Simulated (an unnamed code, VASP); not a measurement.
**NbN: VASP beside the unnamed code**

INCAR

```
SYSTEM = NbN
ALGO = Normal
EDIFF = 1E-6
ENCUT = 600
GGA = PE
GGA_COMPAT = .FALSE.
ISIF = 2
ISMEAR = 0
ISPIN = 2
LASPH = .TRUE.
LCHARG = .FALSE.
LMAXMIX = 4
LORBIT = 11
LREAL = .FALSE.
LWAVE = .FALSE.
MAGMOM = 0.05 0
NBANDS = 20
NELM = 200
PREC = Accurate
SIGMA = 0.05
```

KPOINTS

```
k-points
0
G
  14 14 14
  0 0 0
```

The input POSCAR:

```
NbN
1.0
    0.0000000000      2.1945007279      2.1945007279
    2.1945007279      0.0000000000      2.1945007279
    2.1945007279      2.1945007279      0.0000000000
Nb N
1 1
Direct
    0.5000000000      0.5000000000      0.5000000000
    0.0000000000      0.0000000000      0.0000000000
```

Input for the unnamed code:

```yaml
crystal:
  lattice:
    - [0.0, 2.1945007279, 2.1945007279]
    - [2.1945007279, 0.0, 2.1945007279]
    - [2.1945007279, 2.1945007279, 0.0]
  atoms:
    - { symbol: Nb, position: [0.5, 0.5, 0.5], spin: 0.05 }
    - { symbol: "N", position: [0.0, 0.0, 0.0] }
basis:
  ecutwfc: 420
  ecutrho_ratio: 4
kpoints:
  mp_grid: { grid: [14, 14, 14] }
hamiltonian:
  xc: pbe
scf:
  occupations: { method: gaussian, width: 0.05 }
  lower_state_search: "off"
output:
  forces: true
  stress: true
  eigenvalues: true
  populations: true
  states_by_energy: { minimum_broadening: 0.05 }
magnetization:
  spin_polarized: true
checkpoint:
  read: start.run
  write: ck
  compress: false
  write_wavefunctions: false
  write_every: 100000
```

Alike in both runs: task single point; functional PBE; k mesh 14 × 14 × 14; occupations gaussian, width 0.05 eV; collinear spin.

```csv
,VASP,unnamed code
version,VASP 6.6.1,unnamed code
potentials or method,"VASP PAW PBE potentials, release 64 (Nb_sv, N)","scalar-relativistic, plane waves, PAW"
plane-wave cutoff (eV),600,420
valence electrons in the cell,18,18
```

|  | VASP | unnamed code | unnamed code less VASP |
| --- | --- | --- | --- |
| gap on the k mesh at the Fermi level (eV) | none | none | - |
| pressure (GPa) | 6.4 | 7.1 | +0.72 |
| net moment per atom (μB) | 0.00 | 0.00 | 0.000 |

A gap of «none» marks a metal or a gap that the smearing closes. With one functional, cell and mesh, what is left measures potentials, basis and numerics. The unnamed code's warnings: seeded moment not kept, stability check not made.

How long it took:

- unnamed code: 68 s of wall time on 4 threads of an Arm Neoverse V2, started by `dft run input.yaml --threads 4 --pin off --max-ram 9216MiB --backend cpu --events-out ev --progress --plain --runs-dir out`.

Each run was timed once on a shared host, so it is rough. A time includes anything else that the run computed. The unnamed code was a development build.
